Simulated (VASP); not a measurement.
**K: single point with PBEsol**

K:

```xyz
4
Lattice="4.8772 0.0000 0.0000 -2.4386 4.2238 0.0000 0.0000 0.0000 16.0573" Properties=species:S:1:pos:R:3 pbc="T T T"
K     0.0000    0.0000    0.0000
K     0.0000    2.8159   12.0430
K     0.0000    0.0000    8.0286
K     2.4386    1.4079    4.0143
```

This isn't the form of K at room conditions, which is bcc.

```json
{"Program": "VASP 6.6.1", "Task": "single point", "Functional": "PBEsol", "Potentials or basis": "VASP PAW PBE potentials, release 64 (K_sv)", "Cutoff": "500 eV", "k mesh": "6 × 6 × 2", "Occupations": "fermi-dirac, width 0.1 eV", "Spin": "no spin polarisation"}
```

```
Pressure               : -0.4 GPa
Band gap on the k mesh : zero (bands 18 and 19 overlap by 2.24 eV)
```

Stress tensor (GPa, compression positive):
```
-0.38  0.00  0.00
 0.00 -0.38  0.00
 0.00  0.00 -0.50
```

Levels at points of the mesh, in eV from the Fermi level:
| k point | band 15 | band 16 | band 17 | band 18 | band 19 | band 20 | band 21 | band 22 |
| --- | --- | --- | --- | --- | --- | --- | --- | --- |
| (0.00, 0.00, 0.00) | -15.59 | -15.59 | -1.99 | -1.35 | -1.35 | 0.29 | 0.49 | 2.62 |
| (0.50, 0.00, 0.00) | -15.59 | -15.59 | 0.15 | 0.22 | 0.64 | 0.64 | 0.78 | 0.79 |
| (0.00, 0.00, 0.50) | -15.59 | -15.59 | -1.83 | -1.83 | -0.59 | -0.59 | 1.50 | 1.50 |
| (0.50, 0.00, 0.50) | -15.59 | -15.59 | 0.27 | 0.27 | 0.37 | 0.37 | 1.21 | 1.21 |

Run time: 98 s on 1 thread of Intel Xeon 8481C, with other jobs on the host, peak memory 0.41 GiB.

Caveat: the PAW data sets were made with another functional, which shifts forces and pressure a little.
